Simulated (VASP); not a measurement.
Runs of VASP 6.6.1 on TiN. The structure is that of space group Fm-3m (No. 225), or close to it. The cells are those of the table. 

| task | level | potentials or basis | cell | k mesh | gap on the mesh (eV) | pressure (GPa) |
| --- | --- | --- | --- | --- | --- | --- |
| single point | PBE | VASP PAW PBE potentials, release 64 (Ti_sv, N) | a = 3.005 Å, angles 60.0°, 2 atoms | 4 × 4 × 4 | none | (a) |
| single point | LDA | VASP PAW LDA potentials, release 64 (Ti_sv, N) | a = 2.950 Å, angles 60.0°, 2 atoms | 16 × 16 × 16 | none | 1.0 |
| single point | PBE | VASP PAW PBE potentials, release 64 (Ti_sv, N) | a = 3.003 Å, angles 60.0°, 2 atoms | 16 × 16 × 16 | none | 0.3 |
| single point | PBEsol | VASP PAW PBE potentials, release 64 (Ti_sv, N) | a = 2.973 Å, angles 60.0°, 2 atoms | 16 × 16 × 16 | none | 0.3 |
| relaxation of cell and atoms | PBE | VASP PAW PBE potentials, release 64 (Ti_sv, N) | relaxed from a = 2.998 Å, angles 60.0°, 2 atoms | 16 × 16 × 16 | none | 0.0 |

Alike in all rows: no spin polarisation; cutoff (eV) 600; smearing gaussian 0.1 eV.

Task: Fill in the values left out.

Result: (a) 0.4.

Caveats: some runs use coarse meshes; an odd number of electrons without spin polarisation forces a metal; a magnetic or distorted state may lie lower; the PAW data sets were made with another functional, which shifts forces and pressure a little (at least some runs).

A gap of «none» marks levels without a gap at the run's occupations.

Wall times with 2 atoms in the input: PBE single point (2 runs), 6.4 to 42 s each; PBE cell relaxation, 55 s; LDA single point, 60 s; PBEsol single point, 69 s. They ran on one MPI rank of Intel Xeon (Emerald Rapids) or Intel Xeon 8481C. Launch command: `mpirun -np 1 vasp_std > vasp.out`. Each time covers all that its run computed. The hosts were shared with other jobs, which can slow a run.
